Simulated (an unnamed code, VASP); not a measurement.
**Two plane-wave programs on SnO**

Contents of INCAR:

```
SYSTEM = SnO
PREC = Accurate
ENCUT = 520
EDIFF = 1E-7
ISMEAR = 0
SIGMA = 0.05
LREAL = .False.
LASPH = .True.
NELM = 80
ALGO = Normal
ISIF = 2
LWAVE = .False.
LCHARG = .False.
GGA = PS
NBANDS = 28
```

KPOINTS

```
Automatic mesh
0
Gamma
  8 6 8
  0 0 0
```

POSCAR

```
SnO
1.0
    3.6886118769      0.0000000000      0.0000000000
    0.0000000000      6.3467960229      0.0000000000
    0.0000000000      0.0000000000      3.8941648049
Sn O
2 2
Direct
    0.0000000000      0.2337892808      0.5261742991
    0.5000000000      0.7662107192      0.0261742991
    0.0000000000      0.8853564082      0.7238267009
    0.5000000000      0.1146435918      0.2238267009
```

Input for the unnamed code:

```yaml
crystal:
  lattice:
    - [3.6886118769, 0.0, 0.0]
    - [0.0, 6.3467960229, 0.0]
    - [0.0, 0.0, 3.8941648049]
  atoms:
    - { symbol: Sn, position: [0.0, 0.2337892808, 0.5261742991] }
    - { symbol: Sn, position: [0.5, 0.7662107192, 0.0261742991] }
    - { symbol: O, position: [0.0, 0.8853564082, 0.7238267009] }
    - { symbol: O, position: [0.5, 0.1146435918, 0.2238267009] }
basis:
  ecutwfc: 420
kpoints:
  mp_grid: { grid: [8, 6, 8] }
hamiltonian:
  xc: pbesol
scf:
  occupations: { method: gaussian, width: 0.05 }
output:
  forces: true
  stress: true
  eigenvalues: true
```

Change from the starting cell: strain +0.1125 x Voigt [1, 1, 0, 0, 0, 0], atoms carried along.

Alike in both runs: task single point; functional PBEsol; k mesh 8 × 6 × 8; occupations gaussian, width 0.05 eV; no spin polarisation.

```csv
,VASP,unnamed code
version,VASP 6.6.1,unnamed code
potentials or method,"VASP PAW PBE potentials, release 64 (Sn_d, O)","scalar-relativistic, plane waves, PAW"
plane-wave cutoff (eV),520,420
valence electrons in the cell,40,40
```

VASP gave:

```
gap on the k mesh at the Fermi level (eV)                     : 1.35
least direct gap on the mesh (eV)                             : 2.04
pressure (GPa)                                                : -12.8
traceless stress, the component that is largest in VASP (GPa) : 4.52
rms of the force components (eV/Å)                            : 1.043
```

Q: Which values does the unnamed code return?

A: gap on the k mesh at the Fermi level (eV): 1.35; least direct gap on the mesh (eV): 2.04; pressure (GPa): -12.8; traceless stress, the component that is largest in VASP (GPa): 4.58; rms of the force components (eV/Å): 1.060.

VASP's potentials were made for PBE, not for PBEsol. Atom by atom the forces differ by 0.017 eV/Å (rms over components).
